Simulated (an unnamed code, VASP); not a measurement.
# Two plane-wave programs on TiO2

```
CELL_PARAMETERS angstrom
2.88266 0.00000 0.00000
-1.44133 2.49646 0.00000
0.00000 0.00000 5.81910
ATOMIC_POSITIONS crystal
Ti 0.00000 0.00000 0.00000
O 0.33333 0.66667 0.19348
O 0.33333 0.66667 0.80652
```

Alike in both runs: task relaxation of cell and atoms; functional PBE; k mesh 12 × 12 × 6; occupations gaussian, width 0.02 eV; no spin polarisation.

|  | VASP | unnamed code |
| --- | --- | --- |
| version | VASP 6.6.1 | unnamed code |
| potentials or method | VASP PAW PBE potentials, release 64 (Ti_sv, O_h) | scalar-relativistic, plane waves, PAW |
| plane-wave cutoff (eV) | 1340 | 420 |
| valence electrons in the cell | 24 | 24 |

```tsv
	VASP	unnamed code	unnamed code less VASP
gap on the k mesh at the Fermi level, each at its own relaxed structure (eV)	1.05	1.10	+0.050
relaxed volume (Å³/atom)	13.98	14.44	+0.455
relaxed length of the cell vector where the two differ most in proportion (Å)	5.824	6.021	+0.1962
```

Run times:

|  | VASP | unnamed code |
| --- | --- | --- |
| wall time | not given | 135 s |
| run on | 1 core | 1 thread |
| processor | Intel Xeon Platinum 8375C (Ice Lake) | Intel Xeon Platinum 8259CL (Skylake/Cascade Lake) |
| launch command | `mpirun -np 1 vasp_std > vasp.out` | `dft run input.yaml --threads 1 --pin off --max-ram 2560MiB --backend cpu --events-out ev --progress --plain --runs-dir out` |

Each time is that of a single run on a host shared with other jobs, which can slow it. The unnamed code's time covers its whole relaxation, of 14 steps. The unnamed code was a development build. These times show the scale of the cost.
